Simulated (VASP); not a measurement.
Runs of VASP 6.6.1 on C. The structure is that of space group Fd-3m (No. 227), or close to it. The cells are those of the table. 

| potentials or basis | cell | cutoff (eV) | gap on the mesh (eV) | pressure (GPa) |
| --- | --- | --- | --- | --- |
| VASP PAW LDA potentials, release 64 (C_h) | a = 2.539 Å, angles 60.0°, 2 atoms | 1000 | 4.06 | -20.2 |
| VASP PAW LDA potentials, release 64 (C_h) | a = 2.497, b = 2.497, c = 2.522 Å, angles 59.7, 59.7, 60.7°, 2 atoms | 1000 | 3.63 | -3.3 |
| VASP PAW LDA potentials, release 64 (C) | a = 2.501 Å, angles 60.0°, 2 atoms | 520 | 4.16 | -0.4 |
| VASP PAW LDA potentials, release 64 (C_h) | a = 2.560 Å, angles 58.0°, 2 atoms | 1000 | (a) | -10.8 |
| VASP PAW LDA potentials, release 64 (C) | a = 2.530 Å, angles 60.0°, 2 atoms | 520 | 4.08 | (b) |

Alike in all rows: task electric field gradients; level LDA; no spin polarisation; k mesh 20 × 20 × 20; smearing fermi-dirac 0.08 eV.

Problem. Estimate the missing entries.

Solution. (a) 3.99; (b) -15.8.

Caveats: the cell stands under tension (at least some runs); the stress differs along the axes, from -10 to 9 GPa (at least some runs).

A k mesh can miss the band edges.

Timing: 5 timed runs behind this (inputs of 2 atoms) needed 22 s to 4.8 min of wall time each (median 40 s), on one MPI rank of various AMD EPYC and Intel Xeon processors. Launch command: `mpirun -np 1 vasp_std > vasp.out`. The hosts were shared with other jobs, which can slow a run.
